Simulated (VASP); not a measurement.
**W: single point with LDA**

Crystal: W.

```xyz
1
Lattice="-1.5852 1.5852 1.5852 1.5852 -1.5852 1.5852 1.5852 1.5852 -1.5852" Properties=species:S:1:pos:R:3 pbc="T T T"
W     0.0000    0.0000    0.0000
```

- Program: VASP 6.6.1
- Task: single point
- Functional: LDA
- Potentials or basis: VASP PAW LDA potentials, release 64 (W_sv)
- Cutoff: 500 eV
- k mesh: 10 × 10 × 10
- Occupations: fermi-dirac, width 0.1 eV
- Spin: no spin polarisation

The pressure is -8.3 GPa and the band gap on the k mesh is zero (bands 7 and 8 overlap by 6.36 eV).

Levels at points of the mesh, in eV from the Fermi level:
| k point | band 3 | band 4 | band 5 | band 6 | band 7 | band 8 | band 9 | band 10 | band 11 | band 12 |
| --- | --- | --- | --- | --- | --- | --- | --- | --- | --- | --- |
| (0.00, 0.00, 0.00) | -37.67 | -37.67 | -9.60 | -1.35 | -1.35 | -1.35 | 2.08 | 2.08 | 14.48 | 14.48 |
| (0.50, 0.00, 0.00) | -38.09 | -37.68 | -6.31 | -3.65 | 0.73 | 1.98 | 2.94 | 5.99 | 10.91 | 11.47 |
| (0.50, 0.50, 0.50) | -38.57 | -38.57 | -5.89 | -5.89 | 5.01 | 5.01 | 5.01 | 8.23 | 8.23 | 8.23 |

It took 8.5 s on 1 thread of Intel(R) Xeon(R) Processor (Emerald Rapids), on a shared host, peak memory 0.12 GiB.

Caveat: the cell stands under tension; spin-orbit coupling is left out, which moves the levels of the heavy elements.
